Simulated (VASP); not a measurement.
# MoS2 in VASP: further runs, part 2 of 2

VASP 6.6.1. The steps go on from the part before.

### Step 3. Single point, HSE06

The input, POSCAR:

```
MoS2
1.0
    3.1838719043      0.0000000000      0.0000000000
   -1.5919359521      2.7573139516      0.0000000000
    0.0000000000      0.0000000000     30.5725179208
Mo S
1 2
Direct
    0.3333333333      0.6666666667      0.2943820337
    0.6666666667      0.3333333333      0.3451609394
    0.6666666667      0.3333333333      0.2436031280
```

The input, INCAR.step1:

```
ALGO = Normal
DIPOL = 0.5 0.5 0.294
EDIFF = 1E-5
ENCUT = 520
GGA = PE
IDIPOL = 3
ISIF = 2
ISMEAR = 0
LASPH = True
LCHARG = False
LDIPOL = True
LREAL = False
LWAVE = True
NBANDS = 20
NELM = 100
PREC = Accurate
SIGMA = 0.01
```

The input, INCAR.step2:

```
ALGO = Normal
DIPOL = 0.5 0.5 0.294
EDIFF = 1E-6
ENCUT = 520
GGA = PE
HFSCREEN = 0.2079
IDIPOL = 3
ISIF = 2
ISMEAR = 0
ISTART = 1
LASPH = True
LCHARG = False
LDIPOL = True
LHFCALC = True
LREAL = False
LWAVE = False
NBANDS = 20
NELM = 100
PREC = Accurate
PRECFOCK = Normal
SIGMA = 0.01
```

The input, KPOINTS:

```
k-points
0
Gamma
  6 6 1
```

Potentials or basis: VASP PAW PBE potentials, release 64 (Mo_sv, S).

Launch:

```
$ cat potpaw_PBE.64/Mo_sv/POTCAR potpaw_PBE.64/S/POTCAR > POTCAR
$ cp INCAR.step1 INCAR
$ mpirun -np 1 vasp_std > vasp.out
$ cp INCAR.step2 INCAR
$ mpirun -np 1 vasp_std > vasp.out
```

OUTCAR:

```text
EDIFF = 1E-6
   ENCUT = 520
   GGA = PE
   HFSCREEN = 0.2079
   ISIF = 2
   ISMEAR = 0
   ISTART = 1
   LASPH = True
   LHFCALC = True
   LREAL = False
   NELM = 100
   PREC = Accurate
   PRECFOCK = Normal

 ion  position               nearest neighbor table
   1  0.333  0.667  0.294-   2 2.41   3 2.41   2 2.41   3 2.41   2 2.41   3 2.41
   2  0.667  0.333  0.345-   1 2.41   1 2.41   1 2.41
   3  0.667  0.333  0.244-   1 2.41   1 2.41   1 2.41

  LATTYP: Found a hexagonal cell.
 ALAT       =     3.1838719043
 C/A-ratio  =     9.6023077686

  Lattice vectors:

 A1 = (   3.1838719043,   0.0000000000,   0.0000000000)
 A2 = (  -1.5919359521,   2.7573139516,   0.0000000000)
 A3 = (   0.0000000000,   0.0000000000,  30.5725179208)

Analysis of symmetry for initial positions (statically):
=====================================================================
 Subroutine PRICEL returns:
 Original cell was already a primitive cell.

 Routine SETGRP: Setting up the symmetry group for a
 hexagonal supercell.

 Subroutine GETGRP returns: Found 12 space group operations
 (whereof  6 operations were pure point group operations)
 out of a pool of 24 trial point group operations.

The static configuration has the point symmetry C_3v.
 The point group associated with its full space group is D_3h.

Analysis of symmetry for dynamics (positions and initial velocities):
=====================================================================
 Subroutine PRICEL returns:
 Original cell was already a primitive cell.

 Routine SETGRP: Setting up the symmetry group for a
 hexagonal supercell.

 Subroutine GETGRP returns: Found 12 space group operations
 (whereof  6 operations were pure point group operations)
 out of a pool of 24 trial point group operations.
[... 112 lines left out ...]
   LHFCALC =     T    Hartree Fock is set to
   PRECFOCK=normal    Normal, Fast or Accurate (Low or Medium for compatibility)
   ENCUT4O =  -1.0   cutoff for four orbital integrals eV
   NKREDX  =     1    reduce k-point grid by
   NKREDY  =     1    reduce k-point grid by
   NKREDZ  =     1    reduce k-point grid by
   AEXX    =    0.2500 exact exchange contribution
   HFSCREEN=    0.2079 screening length (either q_TF or 0.3 A-1)
   HFSCREENC=   0.2079 screening length for correlation (either q_TF or 0.3 A-1)
   ENCUTFOCK=  -1.0 apply spherical cutoff to Coloumb kernel
   IVDW    =     0    specifies the selected vdW correction
   LEPSILON=     F    determine dielectric tensor
   LRPA    =     F    only Hartree local field effects (RPA)
 non-spin polarized calculation
 Gauss-broadening in eV      SIGMA  =   0.01
  energy-cutoff  :      520.00
  volume of cell :      268.39
 maximum number of plane-waves:      7261
 NGX is ok and might be reduce to    24
  NGX = 18; NGY = 18; NGZ =180

 number of electron      25.9999999 magnetization

 dipolmoment           0.000000      0.000000     -0.000004 electrons x Angstroem

 Free energy of the ion-electron system (eV)
  ---------------------------------------------------
  ext. energy  EPLUGINS =         0.00000000
  ---------------------------------------------------
  free energy    TOTEN  =       -26.16395094 eV

  energy without entropy =      -26.16395094  energy(sigma->0) =      -26.16395094

 E-fermi :  -3.7545     XC(G=0):  -2.0543

 val. band max:       -3.8050649660   @ k =   0.3333   0.3333   0.0000
 cond. band min:      -1.6869708600   @ k =   0.3333   0.3333   0.0000
 fundamental gap:      2.1180941060
 Fermi energy:        -3.7544759128

 k-point     1 :       0.0000    0.0000    0.0000
  band No.  band energies     occupation
      1     -68.6882      2.00000
      2     -41.4107      2.00000
      3     -41.1700      2.00000
      4     -41.1700      2.00000
      5     -19.5087      2.00000
      6     -18.0285      2.00000
[... 150 lines left out ...]
     19       4.7941      0.00000
     20       6.7138      0.00000

------------------------ aborting loop because EDIFF is reached ----------------------------------------

 vacuum level on the upper side and lower side of the slab       (xc-potential included)         0.001         0.001

  FORCE on cell =-STRESS in cart. coord.  units (eV):
  Direction    XX          YY          ZZ          XY          YZ          ZX
  --------------------------------------------------------------------------------------
  -------------------------------------------------------------------------------------
  Total       -1.4322239     -1.4322239     -1.1029362     -0.0000000      0.0000000      0.0000000
  in kB       -8.5496529     -8.5496529     -6.5839717     -0.0000000      0.0000000      0.0000000
  external PRESSURE =      -7.8944258 kB  Pullay stress =       0.0000000 kB

 VOLUME and BASIS-vectors are now :
 -----------------------------------------------------------------------------
  energy-cutoff  :      520.00
  volume of cell :      268.39
      direct lattice vectors                 reciprocal lattice vectors
     3.183871904  0.000000000  0.000000000     0.314082988  0.181335897  0.000000000
    -1.591935952  2.757313952  0.000000000     0.000000000  0.362671795  0.000000000
     0.000000000  0.000000000 30.572517921     0.000000000  0.000000000  0.032709115

 POSITION                                       TOTAL-FORCE (eV/Angst)
 -----------------------------------------------------------------------------------
     -0.00000      1.83821      9.00000        -0.000000     -0.000000     -0.000000
      1.59194      0.91910     10.55244         0.000000      0.000000     -0.343004
      1.59194      0.91910      7.44756         0.000000      0.000000      0.343004
 -----------------------------------------------------------------------------------
    total drift:                                0.000000     -0.000000      0.000005

  FREE ENERGIE OF THE ION-ELECTRON SYSTEM (eV)
  ---------------------------------------------------
  free  energy   TOTEN  =       -26.1639509426 eV

  energy  without entropy=      -26.1639509426  energy(sigma->0) =      -26.16395094

 vacuum level on the upper side and lower side of the slab         2.547         2.548
```

Run time: 34 min. Hardware: 1 thread of Intel Xeon Platinum 8488C (Sapphire Rapids), shared host; peak memory 0.51 GiB.

What came out:

| Item | Value |
| --- | --- |
| Free energy | -26.1640 eV |
| Largest force | 0.343 eV/Å |
| Band gap on the k mesh | 2.12 eV |

Forces in eV/Å, atoms in the order of the input:
```
Mo   0.000  0.000  0.000
S    0.000  0.000 -0.343
S    0.000  0.000  0.343
```

Caveat: the PAW data sets were made with another functional, which shifts forces and pressure a little.
